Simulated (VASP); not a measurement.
# Pt (Fm-3m) in VASP: a series of runs

Pt is run at these levels: PBE; tasks: single point.

Program: VASP 6.6.1. These are calculated values, not measurements. Logs are shortened: lines on timing, memory, paths and dates and some standing lists are left out, and cuts for length are marked.

## (1) The cell of the first run

Symmetry: Fm-3m, No. 225, cubic system. The conventional cell has a = 3.967 Å, b = 3.967 Å, c = 3.967 Å, α = 90.00°, β = 90.00°, γ = 90.00°. Within 3.7 Å of Pt (site symmetry m-3m) lie 12 Pt at 2.81 Å.

## (2) Single point, PBE

The input, INCAR:

```
SYSTEM = Pt
  PREC = Accurate
  ENCUT = 500
  EDIFF = 1E-6
  ISMEAR = 0
  SIGMA = 0.1
  LREAL = .FALSE.
  LASPH = .TRUE.
  NELM = 120
  ALGO = Normal
  ISIF = 2
  LWAVE = .FALSE.
  LCHARG = .TRUE.
  GGA = PE
  LELF = .TRUE.
  LVHAR = .TRUE.
  NBANDS = 11
  GGA_COMPAT = .FALSE.
```

The input, KPOINTS:

```
regular mesh
0
G
  8 8 8
  0 0 0
```

The input, POSCAR:

```
Pt
1.0
    0.0000000000      1.9836070079      1.9836070079
    1.9836070079      0.0000000000      1.9836070079
    1.9836070079      1.9836070079      0.0000000000
Pt
1
Direct
    0.0000000000      0.0000000000      0.0000000000
```

Potentials or basis: VASP PAW PBE potentials, release 64 (Pt).

Run with:

```bash
$ cat potpaw_PBE.64/Pt/POTCAR > POTCAR
$ mpirun -np 1 vasp_std > vasp.out
```

OUTCAR:

```text
SYSTEM = Pt
   PREC = Accurate
   ENCUT = 500
   EDIFF = 1E-6
   ISMEAR = 0
   LREAL = .FALSE.
   LASPH = .TRUE.
   NELM = 120
   ISIF = 2
   GGA = PE

 ion  position               nearest neighbor table
   1  0.000  0.000  0.000-

  LATTYP: Found a face centered cubic cell.
 ALAT       =     3.9672140158

  Lattice vectors:

 A1 = (   0.0000000000,   1.9836070079,   1.9836070079)
 A2 = (   1.9836070079,   0.0000000000,   1.9836070079)
 A3 = (   1.9836070079,   1.9836070079,   0.0000000000)

Analysis of symmetry for initial positions (statically):
=====================================================================
 Subroutine PRICEL returns:
 Original cell was already a primitive cell.

 Routine SETGRP: Setting up the symmetry group for a
 face centered cubic supercell.

 Subroutine GETGRP returns: Found 48 space group operations
 (whereof 48 operations were pure point group operations)
 out of a pool of 48 trial point group operations.

The static configuration has the point symmetry O_h .

Analysis of symmetry for dynamics (positions and initial velocities):
=====================================================================
 Subroutine PRICEL returns:
 Original cell was already a primitive cell.

 Routine SETGRP: Setting up the symmetry group for a
 face centered cubic supercell.

 Subroutine GETGRP returns: Found 48 space group operations
 (whereof 48 operations were pure point group operations)
 out of a pool of 48 trial point group operations.

The dynamic configuration has the point symmetry O_h .

 Subroutine INISYM returns: Found 48 space group operations
 (whereof 48 operations are pure point group operations),
 and found     1 'primitive' translations

----------------------------------------------------------------------------------------

                                     Primitive cell

  volume of cell :      15.6098

  direct lattice vectors                    reciprocal lattice vectors
     0.000000000  1.983607008  1.983607008    -0.252066058  0.252066058  0.252066058
     1.983607008  0.000000000  1.983607008     0.252066058 -0.252066058  0.252066058
     1.983607008  1.983607008  0.000000000     0.252066058  0.252066058 -0.252066058

  length of vectors
     2.805243933  2.805243933  2.805243933     0.436591220  0.436591220  0.436591220

  position of ions in fractional coordinates (direct lattice)
     0.000000000  0.000000000  0.000000000

  ion indices of the primitive-cell ions
   primitive index   ion index
                 1           1

----------------------------------------------------------------------------------------

 KPOINTS: regular mesh

Automatic generation of k-mesh.
 Grid dimensions read from file:
 generate k-points for:    8    8    8

 Generating k-lattice:

  Cartesian coordinates                     Fractional coordinates (reciprocal lattice)
    -0.031508257  0.031508257  0.031508257     0.125000000  0.000000000  0.000000000
     0.031508257 -0.031508257  0.031508257     0.000000000  0.125000000  0.000000000
     0.031508257  0.031508257 -0.031508257     0.000000000  0.000000000  0.125000000

  Length of vectors
     0.054573903  0.054573903  0.054573903

  Shift w.r.t. Gamma in fractional coordinates (k-lattice)
     0.000000000  0.000000000  0.000000000

 Subroutine IBZKPT returns following result:
 ===========================================

 Found     29 irreducible k-points:

 Following reciprocal coordinates:
            Coordinates               Weight
  0.000000  0.000000  0.000000      1.000000
  0.125000  0.000000  0.000000      8.000000
  0.250000  0.000000  0.000000      8.000000
  0.375000  0.000000  0.000000      8.000000
  0.500000  0.000000  0.000000      4.000000
  0.125000  0.125000  0.000000      6.000000
[... 16 lines left out ...]
  0.500000  0.250000  0.125000     48.000000
 -0.375000  0.250000  0.125000     24.000000
 [... further k-points ...]
   k-points           NKPTS =     29   k-points in BZ     NKDIM =     29   number of bands    NBANDS=     11
   number of dos      NEDOS =    301   number of ions     NIONS =      1
   total plane-waves  NPLWV =   8000
   dimension x,y,z NGX =    20 NGY =   20 NGZ =   20
   dimension x,y,z NGXF=    40 NGYF=   40 NGZF=   40
   ions per type =               1
   NGX,Y,Z   is equivalent  to a cutoff of  11.85, 11.85, 11.85 a.u.
   NGXF,Y,Z  is equivalent  to a cutoff of  23.71, 23.71, 23.71 a.u.
 SYSTEM =  Pt
   PREC   = accura    normal or accurate (medium, high low for compatibility)
   ISTART =      0    job   : 0-new  1-cont  2-samecut
   ICHARG =      2    charge: 1-file 2-atom 10-const
   ISPIN  =      1    spin polarized calculation?
   LNONCOLLINEAR =      F non collinear calculations
   LSORBIT =      F    spin-orbit coupling
   LASPH  =      T    aspherical Exc in radial PAW
   ENCUT  =  500.0 eV  36.75 Ry    6.06 a.u.   5.11  5.11  5.11*2*pi/ulx,y,z
   NELM   =    120;   NELMIN=  2; NELMDL= -5     # of ELM steps
   EDIFF  = 0.1E-05   stopping-criterion for ELM
   LREAL  =      F    real-space projection
[... 7 lines left out ...]
   TEBEG  =    0.0;   TEEND  =   0.0 temperature during run
   PSTRESS=    0.0 pullay stress
   NELECT =      10.0000    total number of electrons
   NUPDOWN=      -1.0000    fix difference up-down
   EMIN   =  10.00;   EMAX   =-10.00  energy-range for DOS
   EFERMI =   0.00;   METHOD = LEGACY
   ISMEAR =     0;   SIGMA  =   0.10  broadening in eV -4-tet -1-fermi 0-gaus
   EFERMI_NEDOS =   21; number of points for ismear=-14 and -15
   IALGO  =     38    algorithm
   IMIX   =      4    mixing-type and parameters
     AMIX     =   0.40;   BMIX     =  1.00
     AMIX_MAG =   1.60;   BMIX_MAG =  1.00
  volume/ion in A,a.u.               =      15.61       105.34
  Fermi-wavevector in a.u.,A,eV,Ry     =   1.411267  2.666908 27.098379  1.991675
  Thomas-Fermi vector in A             =   2.533136
   LORBIT       =      0    0 simple, 1 ext, 2 COOP (PROOUT), +10 PAW based schemes
   GGA     = PE    functional components
   LHFCALC =     F    Hartree Fock is set to
   AEXX    =    0.0000 exact exchange contribution
   IVDW    =     0    specifies the selected vdW correction
   LEPSILON=     F    determine dielectric tensor
   LRPA    =     F    only Hartree local field effects (RPA)
 non-spin polarized calculation
 Gauss-broadening in eV      SIGMA  =   0.10
  energy-cutoff  :      500.00
  volume of cell :       15.61
 maximum number of plane-waves:       415
   NGX = 11   NGY = 11   NGZ = 11

 number of electron      10.0000002 magnetization

 Free energy of the ion-electron system (eV)
  ---------------------------------------------------
  ext. energy  EPLUGINS =         0.00000000
  ---------------------------------------------------
  free energy    TOTEN  =        -6.08655652 eV

  energy without entropy =       -6.07702869  energy(sigma->0) =       -6.08179260

 E-fermi :  10.5406     XC(G=0): -13.2918

 val. band max:       10.4098062154   @ k =  -0.3750   0.3750   0.0000
 cond. band min:      10.5487025742   @ k =  -0.2500   0.1250   0.0000
 fundamental gap:      0.1388963588
 Fermi energy:        10.5406076525

 k-point     1 :       0.0000    0.0000    0.0000
  band No.  band energies     occupation
      1       0.7800      2.00000
      2       7.0020      2.00000
      3       7.0020      2.00000
      4       7.0020      2.00000
      5       9.0313      2.00000
      6       9.0313      2.00000
      7      25.3493      0.00000
      8      30.1182      0.00000
      9      30.1182      0.00000
     10      30.1182      0.00000
     11      35.3466      0.00000

 k-point     2 :       0.1250    0.0000    0.0000
  band No.  band energies     occupation
      1       1.3709      2.00000
      2       6.7761      2.00000
      3       7.2100      2.00000
      4       7.2100      2.00000
      5       8.9391      2.00000
      6       8.9391      2.00000
      7      26.1781      0.00000
      8      27.6610      0.00000
      9      30.9996      0.00000
     10      30.9996      0.00000
     11      36.3877      0.00000

 k-point     3 :       0.2500    0.0000    0.0000
  band No.  band energies     occupation
      1       2.7708      2.00000
      2       6.6805      2.00000
      3       7.3567      2.00000
      4       7.3567      2.00000
      5       9.2049      2.00000
      6       9.2049      2.00000
      7      23.7153      0.00000
      8      26.9337      0.00000
      9      32.8673      0.00000
     10      32.8673      0.00000
     11      33.8467      0.00000

 k-point     4 :       0.3750    0.0000    0.0000
  band No.  band energies     occupation
      1       3.5722      2.00000
      2       7.0936      2.00000
      3       7.0936      2.00000
      4       8.2822      2.00000
      5      10.1060      2.00000
      6      10.1060      2.00000
      7      19.1287      0.00000
      8      25.5578      0.00000
      9      30.6919      0.00000
     10      30.6919      0.00000
     11      36.6769      0.00000

 k-point     5 :       0.5000    0.0000    0.0000
  band No.  band energies     occupation
      1       3.6279      2.00000
      2       6.9446      2.00000
      3       6.9446      2.00000
      4      10.2828      1.99973
      5      10.6057      0.35716
      6      10.6057      0.35716
      7      16.1702      0.00000
      8      24.9065      0.00000
      9      29.3519      0.00000
     10      29.3519      0.00000
     11      38.4186      0.00000

 k-point     6 :       0.1250    0.1250    0.0000
  band No.  band energies     occupation
      1       1.5722      2.00000
      2       6.5190      2.00000
      3       7.4103      2.00000
      4       7.4103      2.00000
      5       8.5035      2.00000
      6       9.2354      2.00000
      7      26.5390      0.00000
      8      28.6669      0.00000
      9      30.0005      0.00000
     10      30.0005      0.00000
     11      37.8723      0.00000

 k-point     7 :       0.2500    0.1250    0.0000
  band No.  band energies     occupation
      1       2.7649      2.00000
      2       6.1359      2.00000
      3       7.4795      2.00000
      4       7.7522      2.00000
      5       8.6269      2.00000
      6       9.5458      2.00000
      7      25.5367      0.00000
      8      27.7083      0.00000
      9      29.7603      0.00000
     10      30.9535      0.00000
     11      34.4784      0.00000

 k-point     8 :       0.3750    0.1250    0.0000
  band No.  band energies     occupation
      1       3.9083      2.00000
      2       6.6506      2.00000
      3       6.9398      2.00000
      4       7.6166      2.00000
      5      10.2030      2.00000
      6      10.2888      1.99963
      7      20.8385      0.00000
      8      26.6180      0.00000
      9      28.8305      0.00000
     10      30.5229      0.00000
     11      36.3485      0.00000
[... 141 lines left out ...]
 k-point    19 :       0.5000    0.3750    0.0000
  band No.  band energies     occupation
      1       4.2246      2.00000
      2       4.6761      2.00000
      3       9.1356      2.00000
      4       9.9413      2.00000
      5      10.8469      0.00001
      6      13.3824      0.00000
      7      19.2334      0.00000
      8      22.0913      0.00000
      9      23.1725      0.00000
     10      30.8846      0.00000
     11      33.5953      0.00000

 k-point    20 :      -0.3750    0.3750    0.0000
  band No.  band energies     occupation
      1       4.6648      2.00000
      2       5.4176      2.00000
      3       7.8973      2.00000
      4       9.3370      2.00000
      5      10.4098      1.93566
      6      16.2164      0.00000
      7      17.1538      0.00000
      8      20.4087      0.00000
      9      25.0336      0.00000
     10      30.3013      0.00000
     11      36.7979      0.00000

 k-point    21 :       0.5000    0.5000    0.0000
  band No.  band energies     occupation
      1       3.8927      2.00000
      2       4.3252      2.00000
      3      10.5706      0.67105
      4      11.0301      0.00000
      5      11.0301      0.00000
      6      12.4609      0.00000
      7      19.1053      0.00000
      8      21.8967      0.00000
      9      21.8967      0.00000
     10      30.3352      0.00000
     11      33.4603      0.00000

 k-point    22 :       0.3750    0.2500    0.1250
  band No.  band energies     occupation
      1       4.0150      2.00000
      2       5.7603      2.00000
      3       6.9958      2.00000
      4       8.5740      2.00000
      5       8.6574      2.00000
      6      10.5958      0.43475
      7      23.8845      0.00000
      8      25.9989      0.00000
      9      28.3680      0.00000
     10      30.6924      0.00000
     11      34.3240      0.00000

 k-point    23 :       0.5000    0.2500    0.1250
  band No.  band energies     occupation
      1       4.8290      2.00000
      2       6.2388      2.00000
      3       6.5037      2.00000
      4       8.2986      2.00000
      5       9.8825      2.00000
      6      12.4380      0.00000
      7      19.6490      0.00000
      8      24.6993      0.00000
      9      26.6397      0.00000
     10      30.8012      0.00000
     11      34.6265      0.00000

 k-point    24 :      -0.3750    0.2500    0.1250
  band No.  band energies     occupation
      1       4.8557      2.00000
      2       6.0442      2.00000
      3       7.3400      2.00000
      4       8.0486      2.00000
      5      10.3928      1.96336
      6      14.9353      0.00000
      7      15.9032      0.00000
      8      25.0051      0.00000
      9      25.4960      0.00000
     10      29.5824      0.00000
     11      36.4249      0.00000

 [... further k-points ...]

------------------------ aborting loop because EDIFF is reached ----------------------------------------

  FORCE on cell =-STRESS in cart. coord.  units (eV):
  Direction    XX          YY          ZZ          XY          YZ          ZX
  --------------------------------------------------------------------------------------
  -------------------------------------------------------------------------------------
  Total       -0.0589900     -0.0589900     -0.0589900      0.0000000      0.0000000      0.0000000
  in kB       -6.0546908     -6.0546908     -6.0546908      0.0000000      0.0000000      0.0000000
  external PRESSURE =      -6.0546908 kB  Pullay stress =       0.0000000 kB

 VOLUME and BASIS-vectors are now :
 -----------------------------------------------------------------------------
  energy-cutoff  :      500.00
  volume of cell :       15.61
      direct lattice vectors                 reciprocal lattice vectors
     0.000000000  1.983607008  1.983607008    -0.252066058  0.252066058  0.252066058
     1.983607008  0.000000000  1.983607008     0.252066058 -0.252066058  0.252066058
     1.983607008  1.983607008  0.000000000     0.252066058  0.252066058 -0.252066058

 POSITION                                       TOTAL-FORCE (eV/Angst)
 -----------------------------------------------------------------------------------
      0.00000      0.00000      0.00000         0.000000     -0.000000      0.000000
 -----------------------------------------------------------------------------------
    total drift:                                0.000000      0.000000      0.000000

  FREE ENERGIE OF THE ION-ELECTRON SYSTEM (eV)
  ---------------------------------------------------
  free  energy   TOTEN  =        -6.0865565162 eV

  energy  without entropy=       -6.0770286920  energy(sigma->0) =       -6.08179260
```

It took 4.4 s on 1 thread of Intel Xeon 8481C, shared host; peak memory 0.13 GiB.

What came out:

```
Free energy            : -6.0866 eV
Pressure               : -0.6 GPa
Band gap on the k mesh : zero (bands 5 and 6 overlap by 2.09 eV)
```

Caveat: spin-orbit coupling is left out, which moves the levels of the heavy elements.

[end of part 1 of 2]

The gap in the log of VASP goes by the Fermi energy; the results here count the filled bands.